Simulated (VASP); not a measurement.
# Ba8Ti8O23 (a cell with a defect) in VASP: single point with PBE

Aim: the single point of Ba8Ti8O23 (a cell with a defect) with PBE.

Everything below comes from runs of VASP 6.6.1. Logs are shortened: lines on timing, memory, paths and dates and some standing lists are left out, and cuts for length are marked.

## Step 1: The cell of the first run

The cell holds a defect, 39 atoms: a = 7.968 Å, b = 8.037 Å, c = 8.037 Å, α = 89.82°, β = 90.00°, γ = 90.00°.

## Step 2: Single point, PBE

Input file INCAR:

```
PREC = Accurate
ENCUT = 520
EDIFF = 1E-6
ISMEAR = 0
SIGMA = 0.02
LREAL = Auto
LASPH = T
NELM = 120
ALGO = Normal
ISIF = 2
LWAVE = F
LCHARG = T
GGA = PE
LVHAR = T
NELECT = 312.0
NBANDS = 182
GGA_COMPAT = F
KPAR = 2
NCORE = 2
```

Input file KPOINTS:

```
Automatic mesh
0
Gamma
  2 2 2
```

Input file POSCAR:

```
Ba8Ti8O23
1.0
    7.9682000000      0.0000000000      0.0000000000
    0.0000000000      5.6741000000      5.6916000000
    0.0000000000     -5.6741000000      5.6916000000
Ba Ti O
8 8 23
Direct
    0.0053775006      0.0012723306      0.0062898664
    0.0041866419     -0.0009390952      0.4989985161
    0.0102629201      0.5085801943      0.0085763170
    0.0053974549      0.5063500535      0.5012112650
    0.4889218393     -0.0009942034      0.0067895861
    0.4893325971     -0.0027287384      0.4972583961
    0.4893226827      0.5055180565      0.0054528480
    0.4889598655      0.5068593124      0.4989778863
    0.2426583168      0.2583570175      0.2568940542
    0.2398325845      0.2588710244      0.7588341903
    0.2417813308      0.7595292249      0.2594678936
    0.2424853794      0.7569309213      0.7582987153
    0.7462114405      0.2663209351      0.2728084837
    0.7349181747      0.2347123885      0.7345946605
    0.7422447981      0.7620237214      0.2619422987
    0.7461450516      0.7728683249      0.7663131003
   -0.0041333049      0.2460719444      0.2392058334
    0.2519241485      0.2443065979      0.4853999872
    0.2517468186      0.4920677976      0.2510304525
    0.0077969930      0.2367570680      0.7368680989
    0.2507709395      0.2442546314      0.9919506536
    0.2506577395      0.4920030035      0.7441978890
    0.0055529480      0.7477381027      0.2477169539
    0.2513684395      0.7474652801      0.4934780399
    0.2513420848      0.9935201695      0.2474177039
   -0.0040927688      0.7393474999      0.7460068820
    0.2517113024      0.7510617398      0.9920333477
    0.2520083582      0.9854343647      0.7442651925
    0.5128453101      0.2457141075      0.2375524607
    0.7512382972      0.2676236786      0.5015175120
    0.7526830401      0.4923234577      0.2456157860
    0.5010323536      0.2377680904      0.7376122947
    0.7539126779      0.3870422086      0.8864782425
    0.5051436962      0.7475540521      0.2474805603
    0.7524079466      0.7441065816      0.4969614837
    0.7524000402      0.9970334439      0.2440564079
    0.5128953842      0.7374900950      0.7457044373
    0.7527349966      0.7457322883      0.9923160637
    0.7510702543      1.0015494400      0.7675731266
```

Potentials or basis: VASP PAW PBE potentials, release 64 (Ba_sv, Ti_sv, O).

Command:

```sh
$ cat potpaw_PBE.64/Ba_sv/POTCAR potpaw_PBE.64/Ti_sv/POTCAR potpaw_PBE.64/O/POTCAR > POTCAR
$ mpirun -np 4 vasp_std > vasp.out
```

OUTCAR:

```text
PREC = Accurate
   ENCUT = 520
   EDIFF = 1E-6
   ISMEAR = 0
   LREAL = Auto
   LASPH = T
   NELM = 120
   ISIF = 2
   GGA = PE
   NELECT = 312.0

 ion  position               nearest neighbor table
   1  0.005  0.001  0.006-  17 2.72  25 2.76  21 2.77  36 2.78  39 2.79  23 2.81  27 2.81  20 2.87
                            38 2.88  28 2.88  26 2.97  16 3.37  12 3.38  11 3.38  10 3.42   9 3.45
   2  0.004  0.999  0.499-  20 2.71  18 2.79  28 2.79  25 2.82  24 2.82  23 2.86  36 2.87  35 2.87
                            26 2.88  17 2.88  30 2.95  39 2.95  11 3.32  15 3.41  12 3.42   9 3.42
   3  0.010  0.509  0.009-  33 2.47  23 2.72  27 2.74  19 2.74  31 2.80  38 2.80  17 2.81  26 2.81
                            22 2.86  21 2.86  20 3.09  10 3.38  12 3.38   9 3.38  11 3.40  13 3.56
   4  0.005  0.506  0.501-  26 2.72  24 2.76  22 2.76  35 2.78  30 2.79  23 2.81  19 2.81  20 2.87
                            31 2.88  18 2.88  17 2.97  13 3.37   9 3.38  11 3.38  10 3.42  12 3.45
   5  0.489  0.999  0.007-  25 2.71  29 2.73  21 2.74  27 2.75  34 2.80  28 2.83  36 2.84  39 2.84
                            32 2.89  38 2.93  37 2.98  16 3.36  12 3.41  11 3.42  15 3.45  14 3.49
   6  0.489  0.997  0.497-  32 2.74  28 2.74  18 2.74  24 2.76  25 2.76  34 2.85  29 2.89  37 2.89
                            35 2.92  36 2.92  39 3.01  30 3.01  14 3.34  11 3.35  15 3.35   9 3.46
   7  0.489  0.506  0.005-  33 2.50  27 2.74  19 2.74  34 2.76  37 2.80  29 2.80  21 2.83  22 2.84
                            31 2.85  38 2.85  32 3.05  10 3.44   9 3.44  12 3.45  11 3.50  16 3.53
   8  0.489  0.507  0.499-  24 2.71  37 2.73  22 2.74  19 2.75  34 2.80  18 2.83  35 2.84  30 2.84
                            32 2.89  31 2.93  29 2.98  13 3.36   9 3.41  11 3.42  15 3.45  14 3.49
   9  0.243  0.258  0.257-  18 1.84  19 1.88  17 1.97  25 2.13  21 2.13  29 2.16   4 3.38   3 3.38
[... 16 lines left out ...]
  18  0.252  0.244  0.485-   9 1.84  10 2.20   6 2.74   2 2.79   8 2.83   4 2.88
  19  0.252  0.492  0.251-   9 1.88  11 2.15   7 2.74   3 2.74   8 2.75   4 2.81
  20  0.008  0.237  0.737-  10 1.87  14 2.17   2 2.71   1 2.87   4 2.87   3 3.09
  21  0.251  0.244  0.992-  10 1.88   9 2.13   5 2.74   1 2.77   7 2.83   3 2.86
  22  0.251  0.492  0.744-  10 1.88  12 2.13   8 2.74   4 2.76   7 2.84   3 2.86
[... 8 lines left out ...]
  31  0.753  0.492  0.246-  13 1.83  15 2.17   3 2.80   7 2.85   4 2.88   8 2.93
  32  0.501  0.238  0.738-  14 1.86  10 2.10   6 2.74   8 2.89   5 2.89   7 3.05
  33  0.754  0.387  0.886-  14 1.74   3 2.47   7 2.50
  34  0.505  0.748  0.247-  15 1.90  11 2.10   7 2.76   5 2.80   8 2.80   6 2.85
  35  0.752  0.744  0.497-  15 1.90  16 2.18   4 2.78   8 2.84   2 2.87   6 2.92
  36  0.752  0.997  0.244-  15 1.90  13 2.18   1 2.78   5 2.84   2 2.87   6 2.92
  37  0.513  0.737  0.746-  16 1.89  12 2.16   8 2.73   7 2.80   6 2.89   5 2.98
  38  0.753  0.746  0.992-  16 1.83  15 2.17   3 2.80   7 2.85   1 2.88   5 2.93
  39  0.751  0.002  0.768-  16 1.84  14 1.90   1 2.79   5 2.84   2 2.95   6 3.01

  LATTYP: Found a base centered orthorhombic cell.
 ALAT       =    11.3482000000
 B/A-ratio  =     1.0030841896
 C/A-ratio  =     0.7021554079

  Lattice vectors:

 A1 = (   0.0000000000,   5.6741000000,  -5.6916000000)
 A2 = (   0.0000000000,   5.6741000000,   5.6916000000)
 A3 = (   7.9682000000,   0.0000000000,   0.0000000000)

Analysis of symmetry for initial positions (statically):
=====================================================================
 Subroutine PRICEL returns:
 Original cell was already a primitive cell.

 Routine SETGRP: Setting up the symmetry group for a
 base centered orthorhombic supercell.

 Subroutine GETGRP returns: Found  1 space group operations
 (whereof  1 operations were pure point group operations)
 out of a pool of  8 trial point group operations.

The static configuration has the point symmetry C_1 .

Analysis of symmetry for dynamics (positions and initial velocities):
=====================================================================
 Subroutine PRICEL returns:
 Original cell was already a primitive cell.

 Routine SETGRP: Setting up the symmetry group for a
 base centered orthorhombic supercell.

 Subroutine GETGRP returns: Found  1 space group operations
 (whereof  1 operations were pure point group operations)
 out of a pool of  8 trial point group operations.

The dynamic configuration has the point symmetry C_1 .

 Subroutine INISYM returns: Found  1 space group operations
 (whereof  1 operations are pure point group operations),
 and found     1 'primitive' translations

----------------------------------------------------------------------------------------

                                     Primitive cell

  volume of cell :     514.6614

  direct lattice vectors                    reciprocal lattice vectors
     7.968200000  0.000000000  0.000000000     0.125498858  0.000000000  0.000000000
     0.000000000  5.674100000  5.691600000     0.000000000  0.088119702  0.087848760
[... 105 lines left out ...]

  Shift w.r.t. Gamma in fractional coordinates (k-lattice)
     0.000000000  0.000000000  0.000000000

 Subroutine IBZKPT returns following result:
 ===========================================

 Found      8 irreducible k-points:

 Following reciprocal coordinates:
            Coordinates               Weight
  0.000000  0.000000  0.000000      1.000000
  0.500000  0.000000  0.000000      1.000000
  0.000000  0.500000  0.000000      1.000000
  0.000000  0.000000  0.500000      1.000000
  0.500000  0.500000  0.000000      1.000000
  0.500000  0.000000  0.500000      1.000000
  0.000000  0.500000  0.500000      1.000000
  0.500000  0.500000  0.500000      1.000000
   k-points           NKPTS =      8   k-points in BZ     NKDIM =      8   number of bands    NBANDS=    182
   number of dos      NEDOS =    301   number of ions     NIONS =     39
   total plane-waves  NPLWV = 216000
   dimension x,y,z NGX =    60 NGY =   60 NGZ =   60
   dimension x,y,z NGXF=   120 NGYF=  120 NGZF=  120
   ions per type =               8   8  23
   NGX,Y,Z   is equivalent  to a cutoff of  12.52, 12.41, 12.41 a.u.
   NGXF,Y,Z  is equivalent  to a cutoff of  25.04, 24.82, 24.82 a.u.
 SYSTEM =  unknown system
   PREC   = accura    normal or accurate (medium, high low for compatibility)
   ISTART =      0    job   : 0-new  1-cont  2-samecut
   ICHARG =      2    charge: 1-file 2-atom 10-const
   ISPIN  =      1    spin polarized calculation?
   LNONCOLLINEAR =      F non collinear calculations
   LSORBIT =      F    spin-orbit coupling
   LASPH  =      T    aspherical Exc in radial PAW
   ENCUT  =  520.0 eV  38.22 Ry    6.18 a.u.  14.82 14.94 14.94*2*pi/ulx,y,z
   NELM   =    120;   NELMIN=  2; NELMDL= -5     # of ELM steps
   EDIFF  = 0.1E-05   stopping-criterion for ELM
   LREAL  =      T    real-space projection
   EDIFFG = 0.1E-04   stopping-criterion for IOM
   NSW    =      0    number of steps for IOM
   IBRION =     -1    ionic relax: 0-MD 1-quasi-New 2-CG
   NFREE  =      0    steps in history (QN), initial steepest desc. (CG)
   ISIF   =      2    stress and relaxation
   ISYM   =      2    0-nonsym 1-usesym 2-fastsym
   POTIM  = 0.5000    time-step for ionic-motion
   TEBEG  =    0.0;   TEEND  =   0.0 temperature during run
   PSTRESS=    0.0 pullay stress
   NELECT =     312.0000    total number of electrons
   NUPDOWN=      -1.0000    fix difference up-down
   EMIN   =  10.00;   EMAX   =-10.00  energy-range for DOS
   EFERMI =   0.00;   METHOD = LEGACY
   ISMEAR =     0;   SIGMA  =   0.02  broadening in eV -4-tet -1-fermi 0-gaus
   EFERMI_NEDOS =   21; number of points for ismear=-14 and -15
   IALGO  =     38    algorithm
   IMIX   =      4    mixing-type and parameters
     AMIX     =   0.40;   BMIX     =  1.00
     AMIX_MAG =   1.60;   BMIX_MAG =  1.00
  volume/ion in A,a.u.               =      13.20        89.05
  Fermi-wavevector in a.u.,A,eV,Ry     =   1.385540  2.618292 26.119403  1.919722
  Thomas-Fermi vector in A             =   2.509941
   LORBIT       =      0    0 simple, 1 ext, 2 COOP (PROOUT), +10 PAW based schemes
   GGA     = PE    functional components
   LHFCALC =     F    Hartree Fock is set to
   AEXX    =    0.0000 exact exchange contribution
   IVDW    =     0    specifies the selected vdW correction
   LEPSILON=     F    determine dielectric tensor
   LRPA    =     F    only Hartree local field effects (RPA)
 non-spin polarized calculation
 Gauss-broadening in eV      SIGMA  =   0.02
  energy-cutoff  :      520.00
  volume of cell :      514.66
 maximum number of plane-waves:     13884
 NGX is ok and might be reduce to    60

 number of electron     312.0000037 magnetization

 Free energy of the ion-electron system (eV)
  ---------------------------------------------------
  ext. energy  EPLUGINS =         0.00000000
  ---------------------------------------------------
  free energy    TOTEN  =      -320.88399161 eV

  energy without entropy =     -320.88399161  energy(sigma->0) =     -320.88399161

 E-fermi :   3.8015     XC(G=0): -11.0429

 val. band max:        3.6442050424   @ k =   0.0000   0.0000   0.0000
 cond. band min:       5.9299718089   @ k =   0.0000   0.0000   0.0000
 fundamental gap:      2.2857667665
 Fermi energy:         3.8015202047

 k-point     1 :       0.0000    0.0000    0.0000
  band No.  band energies     occupation
      1     -52.7709      2.00000
      2     -52.7690      2.00000
      3     -52.7242      2.00000
      4     -52.7071      2.00000
      5     -52.7057      2.00000
      6     -52.6575      2.00000
[... 1357 lines left out ...]
    167       7.0678      0.00000
    168       7.1136      0.00000
 [bands above 168 left out]

------------------------ aborting loop because EDIFF is reached ----------------------------------------

  FORCE on cell =-STRESS in cart. coord.  units (eV):
  Direction    XX          YY          ZZ          XY          YZ          ZX
  --------------------------------------------------------------------------------------
  -------------------------------------------------------------------------------------
  Total        8.5203341      8.4924256     12.0403464      0.0006521      0.0002352     -0.2297639
  in kB       26.5244036     26.4375227     37.4824515      0.0020301      0.0007321     -0.7152711
  external PRESSURE =      30.1481259 kB  Pullay stress =       0.0000000 kB

 VOLUME and BASIS-vectors are now :
 -----------------------------------------------------------------------------
  energy-cutoff  :      520.00
  volume of cell :      514.66
      direct lattice vectors                 reciprocal lattice vectors
     7.968200000  0.000000000  0.000000000     0.125498858  0.000000000  0.000000000
     0.000000000  5.674100000  5.691600000     0.000000000  0.088119702  0.087848760
     0.000000000 -5.674100000  5.691600000     0.000000000 -0.088119702  0.087848760

 POSITION                                       TOTAL-FORCE (eV/Angst)
 -----------------------------------------------------------------------------------
      0.04285     -0.02847      0.04304        -0.050425      0.047401     -0.034825
      0.03336      2.83740      8.52635        -0.055044     -0.000300     -0.002917
      0.08178      2.83707      2.94345         0.060101      0.000477     -0.006483
      0.04301      0.02916      5.73464        -0.052381     -0.048737     -0.034492
      3.89583      5.62993      5.72459         0.072519      0.038258     -0.037057
      3.89910      2.83712      8.50626         0.068714     -0.000375     -0.019994
[... 31 lines left out ...]
      5.99794     -1.39914      9.89228         0.000683     -0.025748      0.036153
      5.98468     -4.34650      4.37754        -0.009802     -0.040831     -0.043407
 -----------------------------------------------------------------------------------
    total drift:                               -0.006787      0.002503      0.006501

  FREE ENERGIE OF THE ION-ELECTRON SYSTEM (eV)
  ---------------------------------------------------
  free  energy   TOTEN  =      -320.8839916070 eV

  energy  without entropy=     -320.8839916070  energy(sigma->0) =     -320.88399161
```

Run time: 13 min. Hardware: 4 MPI ranks of Oxide Virtual Turin-like, shared host; peak memory 0.48 GiB.

Results:

| Quantity | Value |
| --- | --- |
| Free energy | -320.8840 eV |
| Largest force | 0.142 eV/Å |

Forces in eV/Å, atoms in the order of the input:
```
Ba  -0.050  0.047 -0.035
Ba  -0.055  0.000 -0.003
Ba   0.060  0.000 -0.006
Ba  -0.052 -0.049 -0.034
Ba   0.073  0.038 -0.037
Ba   0.069  0.000 -0.020
Ba  -0.043  0.000  0.016
Ba   0.073 -0.039 -0.036
Ti  -0.005 -0.014 -0.062
Ti  -0.043 -0.001 -0.112
Ti   0.020 -0.001 -0.069
Ti  -0.005  0.011 -0.062
Ti   0.037 -0.001 -0.031
Ti   0.108  0.004  0.092
Ti   0.049 -0.001 -0.087
Ti   0.035 -0.002 -0.038
O   -0.015 -0.002  0.028
O    0.000 -0.024  0.046
O    0.002  0.014  0.046
O    0.011  0.000  0.047
O    0.008 -0.014  0.047
O    0.011  0.012  0.046
O   -0.024  0.000  0.013
O   -0.003 -0.020  0.040
O   -0.002  0.020  0.040
O   -0.015  0.001  0.028
O    0.001 -0.015  0.046
O    0.000  0.026  0.047
O   -0.022  0.000  0.025
O   -0.013  0.045 -0.049
O    0.001  0.024  0.034
O   -0.114 -0.002  0.018
O   -0.032  0.005 -0.138
O   -0.035 -0.001  0.004
O    0.001 -0.042  0.069
O    0.001  0.044  0.069
O   -0.022  0.002  0.027
O    0.001 -0.026  0.036
O   -0.010 -0.041 -0.043
```

Caveat: the cell carries a net charge on a neutralising background, which shifts energy and pressure; the cell is charged against a uniform background, so pressure and absolute levels hang on convention; spin-orbit coupling is left out, which moves the levels of the heavy elements.
